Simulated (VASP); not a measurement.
**Si (a cell with a defect): single point with LDA**

Si (a cell with a defect):

```
Si
1.0
     0.00000    5.43000    5.43000
     5.43000    0.00000    5.43000
     5.43000    5.43000    0.00000
Si
17
Direct
  0.99828 0.99437 0.00931
  0.09393 0.13367 0.14679
  0.01497 0.97107 0.51114
  0.13831 0.10624 0.64479
  0.03996 0.50413 0.01486
  0.17143 0.62684 0.14145
  0.97241 0.48479 0.51772
  0.10911 0.59119 0.65165
  0.48798 0.99727 0.00054
  0.61571 0.09453 0.14300
  0.50439 0.96870 0.51377
  0.64486 0.09683 0.60180
  0.53578 0.44199 0.06418
  0.68155 0.68867 0.21773
  0.49660 0.46342 0.51809
  0.61024 0.58479 0.65799
  0.73565 0.69302 0.86101
```

```
Program                : VASP 6.6.1
Task                   : single point
Functional             : LDA
Potentials or basis    : VASP PAW LDA potentials, release 64 (Si)
Cutoff                 : 400 eV
k mesh                 : 2 × 2 × 2
Occupations            : fermi-dirac, width 0.02 eV
Spin                   : no spin polarisation
Dipole correction      : no
Further INCAR settings : ALGO = Normal; EDIFF = 1e-06; NBANDS = 48
```

```json
{
 "Pressure": "0.0 GPa",
 "Largest force": "2.273 eV/Å",
 "Band gap on the k mesh": "zero (bands 34 and 35 overlap by 0.34 eV)"
}
```

Forces in eV/Å, atoms in the order of the input:
```
Si   0.489  0.166 -0.393
Si  -0.585  0.363  0.695
Si   0.356  0.689  0.180
Si  -0.245 -1.427 -0.345
Si   0.223  0.166 -0.506
Si   0.084 -0.145 -0.898
Si  -0.885  0.660  0.862
Si  -0.433 -0.069  1.213
Si   0.116 -1.029 -0.020
Si  -1.083  0.889  0.084
Si  -0.816  0.010 -0.753
Si   0.971  1.022  0.302
Si   0.692 -1.080  1.877
Si  -0.316  0.380 -0.350
Si   0.178 -0.450  0.065
Si   0.878  0.038 -0.516
Si   0.377 -0.183 -1.497
```

Stress tensor (GPa, compression positive):
```
 0.46 -0.14  1.02
-0.14 -1.03  0.22
 1.02  0.22  0.48
```

Levels at points of the mesh, in eV from the Fermi level:
| k point | band 30 | band 31 | band 32 | band 33 | band 34 | band 35 | band 36 | band 37 | band 38 | band 39 |
| --- | --- | --- | --- | --- | --- | --- | --- | --- | --- | --- |
| (0.00, 0.00, 0.00) | -1.23 | -1.07 | -0.90 | -0.53 | -0.41 | -0.15 | 0.09 | 0.20 | 0.58 | 0.62 |
| (0.50, 0.00, 0.00) | -1.33 | -1.20 | -1.00 | -0.77 | -0.55 | 0.25 | 0.67 | 0.72 | 1.03 | 1.32 |
| (0.00, 0.50, 0.00) | -1.34 | -1.05 | -0.94 | -0.62 | -0.47 | 0.24 | 0.37 | 0.97 | 1.16 | 1.25 |
| (0.00, 0.00, 0.50) | -1.31 | -1.12 | -1.09 | -0.90 | -0.58 | 0.40 | 0.51 | 0.72 | 0.86 | 1.25 |
| (0.50, 0.50, 0.50) | -1.33 | -1.13 | -1.01 | -0.93 | -0.36 | 0.42 | 0.51 | 0.64 | 0.81 | 1.22 |
| (0.50, 0.50, 0.00) | -1.77 | -1.68 | -1.34 | -1.14 | 0.19 | 0.48 | 0.96 | 1.05 | 1.46 | 1.87 |
| (0.00, 0.50, 0.50) | -1.80 | -1.59 | -1.23 | -0.54 | -0.09 | 0.46 | 0.91 | 1.18 | 1.55 | 1.65 |
| (0.50, 0.00, 0.50) | -1.77 | -1.62 | -1.25 | -0.59 | -0.37 | 0.56 | 1.07 | 1.15 | 1.45 | 1.78 |

Wall time 110 s on 1 thread of Intel(R) Xeon(R) Processor (Emerald Rapids), on a shared host, peak memory 0.27 GiB.

Caveat: the k points lie up to 0.50 Å⁻¹ apart.
